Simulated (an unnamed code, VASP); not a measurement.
**Two plane-wave programs on Ca3Pd**

File POSCAR:

```
Ca3Pd
1.0
    5.7881749500      0.0000000000      0.0000000000
    0.0000000000      5.7881749500      0.0000000000
    0.0000000000      0.0000000000      5.7881749500
Ca Pd
6 2
Direct
    0.2500000000      0.0000000000      0.5000000000
    0.5000000000      0.7500000000      0.0000000000
    0.7500000000      0.0000000000      0.5000000000
    0.5000000000      0.2500000000      0.0000000000
    0.0000000000      0.5000000000      0.7500000000
    0.0000000000      0.5000000000      0.2500000000
    0.0000000000      0.0000000000      0.0000000000
    0.5000000000      0.5000000000      0.5000000000
```

Contents of INCAR.step1:

```
SYSTEM = Ca3Pd
ALGO = Normal
EDIFF = 1E-4
ENCUT = 520
GGA = PE
ISMEAR = -1
LASPH = .TRUE.
LCHARG = .FALSE.
LREAL = .FALSE.
LWAVE = .TRUE.
NBANDS = 50
NELM = 100
PREC = Accurate
SIGMA = 0.0789
```

INCAR.step2

```
SYSTEM = Ca3Pd
ALGO = Normal
EDIFF = 1E-6
ENCUT = 520
ISIF = 2
ISMEAR = -1
ISTART = 1
LASPH = .TRUE.
LCHARG = .TRUE.
LELF = .TRUE.
LMIXTAU = .TRUE.
LREAL = .FALSE.
LVHAR = .TRUE.
LWAVE = .FALSE.
METAGGA = R2SCAN
NBANDS = 50
NELM = 100
PREC = Accurate
SIGMA = 0.0789
```

Contents of KPOINTS:

```
k-points
0
G
  6 6 6
  0 0 0
```

Input for the unnamed code:

```yaml
crystal:
  lattice:
    - [5.78817495, 0.0, 0.0]
    - [0.0, 5.78817495, 0.0]
    - [0.0, 0.0, 5.78817495]
  atoms:
    - { symbol: Ca, position: [0.25, 0.0, 0.5] }
    - { symbol: Ca, position: [0.5, 0.75, 0.0] }
    - { symbol: Ca, position: [0.75, 0.0, 0.5] }
    - { symbol: Ca, position: [0.5, 0.25, 0.0] }
    - { symbol: Ca, position: [0.0, 0.5, 0.75] }
    - { symbol: Ca, position: [0.0, 0.5, 0.25] }
    - { symbol: Pd, position: [0.0, 0.0, 0.0] }
    - { symbol: Pd, position: [0.5, 0.5, 0.5] }
  symmetry: { tolerance: 0.0003 }
kpoints:
  mp_grid: { grid: [6, 6, 6], shift: [0, 0, 0] }
  band_path:
    path:
      - [0.0, 0.0, 0.0]
      - [0.0, 0.5, 0.0]
      - [0.5, 0.5, 0.0]
      - [0.0, 0.0, 0.0]
      - [0.5, 0.5, 0.5]
      - [0.0, 0.5, 0.0]
      - [0.5, 0.5, 0.5]
      - [0.5, 0.5, 0.0]
    npoints: 8
magnetization:
  spin_polarized: false
scf:
  occupations: { method: fermi_dirac, width: 0.0789 }
  lower_state_search: "off"
  max_iter: 200
hamiltonian:
  pseudopotentials: { kind: paw }
  xc: r2scan
basis:
  ecutwfc: 500
  fft_grid_basis: typed
output:
  forces: true
  stress: true
  eigenvalues: true
  bader: true
  populations: true
  elf: true
  write_potential: true
  volumetric_format: npy
  dos:
    e_range: [-12, 8]
    de: 0.05
    projected: { site_lists: { Ca: [Ca], Pd: [Pd] } }
checkpoint:
  read: saved_state
```

Alike in both runs: task single point; functional r2SCAN; k mesh 6 × 6 × 6; occupations fermi-dirac, width 0.0789 eV; no spin polarisation.

|  | VASP | unnamed code |
| --- | --- | --- |
| version | VASP 6.6.1 | unnamed code |
| potentials or method | VASP PAW PBE potentials, release 64 (Ca_sv, Pd) | PAW plane waves |
| plane-wave cutoff (eV) | 520 | 500 |
| valence electrons in the cell | 80 | 96 |

The unnamed code gave:

| Quantity | Value |
| --- | --- |
| pressure (GPa) | 8.2 |

Task: Estimate VASP's values.

Result: Pressure (GPa): 8.4.

VASP's potentials were made for PBE, not for r2SCAN. VASP's potentials hold 80 valence electrons a cell and the unnamed code's 96, so a difference there can come from the potentials and not from the codes.
